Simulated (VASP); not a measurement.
# ZnSe in VASP: single point with r2SCAN

Aim: the single point of ZnSe with r2SCAN.

All numbers are computed with VASP 6.6.1; they aren't measurements. Logs are shortened: lines on timing, memory, paths and dates and some standing lists are left out, and cuts for length are marked.

**1. The cell of the first run**

The cell holds a disordered packing, 16 atoms: a = 6.956 Å, b = 6.942 Å, c = 7.980 Å, α = 73.43°, β = 89.93°, γ = 99.41°.

**2. Single point, r2SCAN**

The input, POSCAR:

```
ZnSe
1.0
    6.9338730000     -0.5487590000      0.0515600000
   -0.6061430000      6.8314560000      1.0734930000
    0.0362420000      1.0726530000      7.9074860000
Zn Se
8 8
Direct
    0.4776899740      0.9492393775      0.8725670162
    0.9778477072      0.9490752914      0.1229697528
    0.7279006073      0.4496260732      0.4976339536
    0.2277675843      0.4497549691      0.7477801675
    0.7274905767      0.4491642709      0.9978136114
    0.4776384914      0.9493662851      0.3730505652
    0.2278300695      0.4493883851      0.2475857850
    0.9780578911      0.9499247173      0.6232385100
    0.4155175837      0.5745326048      0.4662488110
    0.9152341957      0.5745089168      0.7164965684
    0.4158186259      0.5743858402      0.9664067513
    0.6654665650      0.0731077863      0.0917264898
    0.9152513433      0.5740584485      0.2161620267
    0.6655355648      0.0748139667      0.5914434759
    0.1655854371      0.0748305398      0.8415585115
    0.1653688629      0.0747003700      0.3415368071
```

The input, INCAR.step1:

```
ALGO = Normal
EDIFF = 1E-4
ENCUT = 520
GGA = PE
ISMEAR = 0
LASPH = True
LCHARG = False
LREAL = Auto
LUSENCCL = False
LWAVE = True
NBANDS = 86
NELM = 100
PREC = Accurate
SIGMA = 0.1
```

The input, INCAR.step2:

```
ALGO = Normal
EDIFF = 1E-6
ENCUT = 520
ISIF = 2
ISMEAR = 0
ISTART = 1
LASPH = True
LCHARG = False
LMIXTAU = True
LREAL = Auto
LUSENCCL = False
LWAVE = False
METAGGA = R2SCAN
NBANDS = 86
NELM = 100
PREC = Accurate
SIGMA = 0.1
```

The input, KPOINTS:

```
k-points
0
Gamma
  4 4 4
```

Potentials or basis: VASP PAW PBE potentials, release 64 (Zn, Se).

Command:

```
$ cat potpaw_PBE.64/Zn/POTCAR potpaw_PBE.64/Se/POTCAR > POTCAR
$ cp INCAR.step1 INCAR
$ mpirun -np 1 vasp_std > vasp.out
$ cp INCAR.step2 INCAR
$ mpirun -np 1 vasp_std > vasp.out
```

OUTCAR:

```text
EDIFF = 1E-6
   ENCUT = 520
   ISIF = 2
   ISMEAR = 0
   ISTART = 1
   LASPH = True
   LREAL = Auto
   METAGGA = R2SCAN
   NELM = 100
   PREC = Accurate

 ion  position               nearest neighbor table
   1  0.478  0.949  0.873-  12 2.45  14 2.45  15 2.46  11 2.46
   2  0.978  0.949  0.123-  16 2.45  15 2.45  12 2.45  13 2.46
   3  0.728  0.450  0.498-  10 2.45  13 2.45   9 2.46  14 2.46
   4  0.228  0.450  0.748-  11 2.45   9 2.45  10 2.46  15 2.46
   5  0.727  0.449  0.998-  13 2.45  10 2.45  11 2.45  12 2.47
   6  0.478  0.949  0.373-  14 2.45  12 2.45  16 2.46   9 2.46
[... 8 lines left out ...]
  15  0.166  0.075  0.842-   8 2.45   2 2.45   1 2.46   4 2.46
  16  0.165  0.075  0.342-   2 2.45   8 2.45   6 2.46   7 2.46

  LATTYP: Found a triclinic cell.
 ALAT       =     8.9876689302
 B/A-ratio  =     0.7739209284
 C/A-ratio  =     0.8878820064
 COS(alpha) =     0.0012679428
 COS(beta)  =     0.2212003843
 COS(gamma) =     0.6476108544

  Lattice vectors:

 A1 = (  -6.3277300000,  -6.2826970000,  -1.1250530000)
 A2 = (  -6.9338730000,   0.5487590000,  -0.0515600000)
 A3 = (  -0.0362420000,  -1.0726530000,  -7.9074860000)

Analysis of symmetry for initial positions (statically):
=====================================================================
 Subroutine PRICEL returns:
 Original cell was already a primitive cell.

 Routine SETGRP: Setting up the symmetry group for a
 triclinic supercell.

 Subroutine GETGRP returns: Found  1 space group operations
 (whereof  1 operations were pure point group operations)
 out of a pool of  2 trial point group operations.

The static configuration has the point symmetry C_1 .

Analysis of symmetry for dynamics (positions and initial velocities):
=====================================================================
 Subroutine PRICEL returns:
 Original cell was already a primitive cell.

 Routine SETGRP: Setting up the symmetry group for a
 triclinic supercell.

 Subroutine GETGRP returns: Found  1 space group operations
 (whereof  1 operations were pure point group operations)
 out of a pool of  2 trial point group operations.

The dynamic configuration has the point symmetry C_1 .

 Subroutine INISYM returns: Found  1 space group operations
 (whereof  1 operations are pure point group operations),
 and found     1 'primitive' translations

----------------------------------------------------------------------------------------

                                     Primitive cell

  volume of cell :     363.8832

  direct lattice vectors                    reciprocal lattice vectors
     6.933873000 -0.548759000  0.051560000     0.145288806  0.013278911 -0.002467184
    -0.606143000  6.831456000  1.073493000     0.012076980  0.150673715 -0.020494289
     0.036242000  1.072653000  7.907486000    -0.002586871 -0.020541527  0.129260764

  length of vectors
     6.955745083  6.941800029  7.979989523     0.145915228  0.152539954  0.130908332

  position of ions in fractional coordinates (direct lattice)
     0.477689974  0.949239377  0.872567016
     0.977847707  0.949075291  0.122969753
     0.727900607  0.449626073  0.497633954
     0.227767584  0.449754969  0.747780167
     0.727490577  0.449164271  0.997813611
     0.477638491  0.949366285  0.373050565
[... 8 lines left out ...]
     0.165585437  0.074830540  0.841558511
     0.165368863  0.074700370  0.341536807

  ion indices of the primitive-cell ions
   primitive index   ion index
                 1           1
                 2           2
                 3           3
                 4           4
                 5           5
                 6           6
[... 8 lines left out ...]
                15          15
                16          16

----------------------------------------------------------------------------------------

 KPOINTS: k-points

Automatic generation of k-mesh.
 Grid dimensions read from file:
 generate k-points for:    4    4    4

 Generating k-lattice:

  Cartesian coordinates                     Fractional coordinates (reciprocal lattice)
     0.036322202  0.003319728 -0.000616796     0.250000000 -0.000000000  0.000000000
     0.003019245  0.037668429 -0.005123572    -0.000000000  0.250000000  0.000000000
    -0.000646718 -0.005135382  0.032315191    -0.000000000  0.000000000  0.250000000

  Length of vectors
     0.036478807  0.038134989  0.032727083

  Shift w.r.t. Gamma in fractional coordinates (k-lattice)
     0.000000000  0.000000000  0.000000000

 Subroutine IBZKPT returns following result:
 ===========================================

 Found     36 irreducible k-points:

 Following reciprocal coordinates:
            Coordinates               Weight
  0.000000  0.000000  0.000000      1.000000
  0.250000  0.000000  0.000000      2.000000
  0.500000  0.000000  0.000000      1.000000
  0.000000  0.250000  0.000000      2.000000
  0.250000  0.250000  0.000000      2.000000
  0.500000  0.250000  0.000000      2.000000
[... 16 lines left out ...]
  0.000000 -0.250000  0.250000      2.000000
  0.250000 -0.250000  0.250000      2.000000
 [... further k-points ...]
   k-points           NKPTS =     36   k-points in BZ     NKDIM =     36   number of bands    NBANDS=     86
   number of dos      NEDOS =    301   number of ions     NIONS =     16
   total plane-waves  NPLWV = 174960
   dimension x,y,z NGX =    54 NGY =   54 NGZ =   60
   dimension x,y,z NGXF=   108 NGYF=  108 NGZF=  120
   ions per type =               8   8
   NGX,Y,Z   is equivalent  to a cutoff of  12.91, 12.93, 12.50 a.u.
   NGXF,Y,Z  is equivalent  to a cutoff of  25.81, 25.86, 25.00 a.u.
 SYSTEM =  unknown system
   PREC   = accura    normal or accurate (medium, high low for compatibility)
   ISTART =      1    job   : 0-new  1-cont  2-samecut
   ICHARG =      0    charge: 1-file 2-atom 10-const
   ISPIN  =      1    spin polarized calculation?
   LNONCOLLINEAR =      F non collinear calculations
   LSORBIT =      F    spin-orbit coupling
   LASPH  =      T    aspherical Exc in radial PAW
   ENCUT  =  520.0 eV  38.22 Ry    6.18 a.u.  12.93 12.91 14.84*2*pi/ulx,y,z
   NELM   =    100;   NELMIN=  2; NELMDL=  0     # of ELM steps
   EDIFF  = 0.1E-05   stopping-criterion for ELM
   LREAL  =      T    real-space projection
   EDIFFG = 0.1E-04   stopping-criterion for IOM
   NSW    =      0    number of steps for IOM
   IBRION =     -1    ionic relax: 0-MD 1-quasi-New 2-CG
   NFREE  =      0    steps in history (QN), initial steepest desc. (CG)
   ISIF   =      2    stress and relaxation
   ISYM   =      2    0-nonsym 1-usesym 2-fastsym
   POTIM  = 0.5000    time-step for ionic-motion
   TEBEG  =    0.0;   TEEND  =   0.0 temperature during run
   PSTRESS=    0.0 pullay stress
   NELECT =     144.0000    total number of electrons
   NUPDOWN=      -1.0000    fix difference up-down
   EMIN   =  10.00;   EMAX   =-10.00  energy-range for DOS
   EFERMI =   0.00;   METHOD = LEGACY
   ISMEAR =     0;   SIGMA  =   0.10  broadening in eV -4-tet -1-fermi 0-gaus
   EFERMI_NEDOS =   21; number of points for ismear=-14 and -15
   IALGO  =     38    algorithm
   IMIX   =      4    mixing-type and parameters
     AMIX     =   0.40;   BMIX     =  1.00
     AMIX_MAG =   1.60;   BMIX_MAG =  1.00
  volume/ion in A,a.u.               =      22.74       153.48
  Fermi-wavevector in a.u.,A,eV,Ry     =   1.201918  2.271296 19.655083  1.444608
  Thomas-Fermi vector in A             =   2.337714
   LORBIT       =      0    0 simple, 1 ext, 2 COOP (PROOUT), +10 PAW based schemes
   METAGGA = R2SCAN    functional components
   LHFCALC =     F    Hartree Fock is set to
   AEXX    =    0.0000 exact exchange contribution
   IVDW    =     0    specifies the selected vdW correction
   LEPSILON=     F    determine dielectric tensor
   LRPA    =     F    only Hartree local field effects (RPA)
 non-spin polarized calculation
 Gauss-broadening in eV      SIGMA  =   0.10
  energy-cutoff  :      520.00
  volume of cell :      363.88
 maximum number of plane-waves:      9830
 NGX is ok and might be reduce to    54

 number of electron     144.0000028 magnetization

 Free energy of the ion-electron system (eV)
  ---------------------------------------------------
  ext. energy  EPLUGINS =         0.00000000
  ---------------------------------------------------
  free energy    TOTEN  =      -199.27803531 eV

  energy without entropy =     -199.27803531  energy(sigma->0) =     -199.27803531

 E-fermi :   1.7800     XC(G=0):  -9.9231

 val. band max:        1.3214301470   @ k =   0.0000   0.0000   0.0000
 cond. band min:       3.1725473982   @ k =   0.0000   0.0000   0.0000
 fundamental gap:      1.8511172512
 Fermi energy:         1.7800128452

 k-point     1 :       0.0000    0.0000    0.0000
  band No.  band energies     occupation
      1     -12.4147      2.00000
      2     -11.6053      2.00000
      3     -11.5724      2.00000
      4     -11.5688      2.00000
      5     -11.4745      2.00000
      6     -11.4723      2.00000
[... 76 lines left out ...]
     83       7.3333      0.00000
     84       7.3352      0.00000

 k-point     2 :       0.2500    0.0000    0.0000
  band No.  band energies     occupation
      1     -12.3190      2.00000
      2     -11.7337      2.00000
      3     -11.5905      2.00000
      4     -11.5578      2.00000
      5     -11.5265      2.00000
      6     -11.4045      2.00000
[... 1903 lines left out ...]
     83       7.3415      0.00000
     84       7.5891      0.00000

 k-point    24 :       0.2500   -0.2500    0.2500
  band No.  band energies     occupation
      1     -12.1418      2.00000
      2     -11.8196      2.00000
      3     -11.6614      2.00000
      4     -11.5359      2.00000
      5     -11.5330      2.00000
      6     -11.5240      2.00000
[... 76 lines left out ...]
     83       6.5917      0.00000
     84       7.4006      0.00000

 [... further k-points ...]

 [bands above 84 left out]

------------------------ aborting loop because EDIFF is reached ----------------------------------------

  FORCE on cell =-STRESS in cart. coord.  units (eV):
  Direction    XX          YY          ZZ          XY          YZ          ZX
  --------------------------------------------------------------------------------------
  -------------------------------------------------------------------------------------
  Total       -0.1068806     -0.3175265      0.8925415     -0.0403404      0.3405823      0.0616232
  in kB       -0.4705950     -1.3980688      3.9298590     -0.1776188      1.4995833      0.2713270
  external PRESSURE =       0.6870651 kB  Pullay stress =       0.0000000 kB

 VOLUME and BASIS-vectors are now :
 -----------------------------------------------------------------------------
  energy-cutoff  :      520.00
  volume of cell :      363.88
      direct lattice vectors                 reciprocal lattice vectors
     6.933873000 -0.548759000  0.051560000     0.145288806  0.013278911 -0.002467184
    -0.606143000  6.831456000  1.073493000     0.012076980  0.150673715 -0.020494289
     0.036242000  1.072653000  7.907486000    -0.002586871 -0.020541527  0.129260764

 POSITION                                       TOTAL-FORCE (eV/Angst)
 -----------------------------------------------------------------------------------
      2.76849      7.15851      7.94344        -0.001930     -0.021895      0.010999
      6.20945      6.07887      2.04163         0.001947     -0.030290      0.003668
      4.79267      3.20595      4.45523        -0.006124     -0.025530      0.005823
      1.33380      3.74960      6.40761        -0.005359     -0.026392     -0.003246
      4.80823      3.73954      8.40988         0.001861     -0.067445      0.001524
      2.74995      6.62360      3.99366        -0.004766     -0.025482     -0.002593
[... 8 lines left out ...]
      1.13329      1.32304      6.74348         0.011400      0.022140      0.006925
      1.11375      0.78592      2.78941         0.012077      0.011750     -0.001495
 -----------------------------------------------------------------------------------
    total drift:                                0.179972     -0.165161      0.156086

  FREE ENERGIE OF THE ION-ELECTRON SYSTEM (eV)
  ---------------------------------------------------
  free  energy   TOTEN  =      -199.2780353052 eV

  energy  without entropy=     -199.2780353051  energy(sigma->0) =     -199.27803531
```

Run time: 15 min. Hardware: 1 × NVIDIA H100 80GB with 1 thread of Intel Xeon Platinum 8481C at 2.70GHz (Sapphire Rapids), shared host; peak memory 1.8 GiB.

What came out:

| Property | Result |
| --- | --- |
| Free energy | -199.2780 eV |
| Pressure | 0.1 GPa |
| Largest force | 0.084 eV/Å |
| Band gap on the k mesh | 1.85 eV |

Forces in eV/Å, atoms in the order of the input:
```
Zn  -0.002 -0.022  0.011
Zn   0.002 -0.030  0.004
Zn  -0.006 -0.026  0.006
Zn  -0.005 -0.026 -0.003
Zn   0.002 -0.067  0.002
Zn  -0.005 -0.025 -0.003
Zn  -0.007 -0.021  0.008
Zn  -0.015 -0.042 -0.013
Se  -0.005  0.020  0.006
Se   0.015  0.040 -0.008
Se  -0.021  0.026 -0.011
Se  -0.006  0.084 -0.006
Se   0.025  0.037  0.007
Se   0.006  0.020 -0.004
Se   0.011  0.022  0.007
Se   0.012  0.012 -0.001
```

Stress tensor (GPa, compression positive):
```
-0.05 -0.02  0.03
-0.02 -0.14  0.15
 0.03  0.15  0.39
```

Levels at points of the mesh, in eV from the valence-band top:
```
           k point  band 70  band 71  band 72  band 73  band 74  band 75
(0.00, 0.00, 0.00)    -0.03    -0.02     0.00     1.85     3.05     4.21
(0.50, 0.00, 0.00)    -0.80    -0.78    -0.77     3.02     3.30     3.82
(0.00, 0.50, 0.00)    -0.51    -0.48    -0.47     3.05     3.27     3.27
(0.50, 0.50, 0.00)    -0.90    -0.53    -0.53     3.02     3.31     3.85
(0.00, 0.00, 0.50)    -0.87    -0.39    -0.38     3.66     3.67     4.58
(0.50, 0.00, 0.50)    -0.74    -0.67    -0.66     3.81     3.81     4.32
(0.00, 0.50, 0.50)    -1.14    -0.83    -0.83     4.18     4.19     4.27
(0.50, 0.50, 0.50)    -1.33    -1.17    -1.16     4.22     4.23     4.24
```

Caveat: the PAW data sets were made with another functional, which shifts forces and pressure a little.
